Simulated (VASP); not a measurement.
Set up this calculation in VASP 6.6.1, as the native input.

```yaml
Task: single point
Functional: LDA
Potentials_or_basis: VASP PAW LDA potentials, release 64 (Cs_sv, Ca_sv, H)
Cutoff: 520 eV
k_mesh: 6 × 6 × 6
Occupations: gaussian, width 0.05 eV
Spin: no spin polarisation
Dipole_correction: no
Further_INCAR_settings: ALGO = Normal; EDIFF = 1e-06; NBANDS = 19
```

The structure of CsCaH3 lies in POSCAR:

```
CsCaH3
1.0
    4.6844977852      0.0000000000      0.0000000000
    0.0000000000      4.6844977852      0.0000000000
    0.0000000000      0.0000000000      4.4971178738
Cs Ca H
1 1 3
Direct
    0.0000000000      0.0000000000      0.0000000000
    0.5000000000      0.5000000000      0.5000000000
    0.5000000000      0.0000000000      0.5000000000
    0.0000000000      0.5000000000      0.5000000000
    0.5000000000      0.5000000000      0.0000000000
```

This cell differs from its parent crystal: ratio of the length along z to the lengths across it x 0.96, volume and fractional coordinates fixed.

The input as run:

INCAR

```
SYSTEM = CsCaH3
ALGO = Normal
EDIFF = 1E-6
ENCUT = 520
ISIF = 2
ISMEAR = 0
LASPH = .True.
LCHARG = .False.
LREAL = .False.
LWAVE = .False.
NBANDS = 19
NELM = 80
PREC = Accurate
SIGMA = 0.05
```

KPOINTS

```
k-points
0
Gamma
  6 6 6
  0 0 0
```

Potentials or basis: VASP PAW LDA potentials, release 64 (Cs_sv, Ca_sv, H).

Run with:

```bash
$ cat potpaw_LDA.64/Cs_sv/POTCAR potpaw_LDA.64/Ca_sv/POTCAR potpaw_LDA.64/H/POTCAR > POTCAR
$ mpirun -np 1 vasp_std > vasp.out
```

Results of the run:

| Quantity | Value |
| --- | --- |
| Pressure | -2.3 GPa |
| Band gap on the k mesh | 2.75 eV |

Caveat: spin-orbit coupling is left out, which moves the levels of the heavy elements.

Run time: 21 s on 1 thread of Intel Xeon 8481C (shared host), peak memory 0.23 GiB.
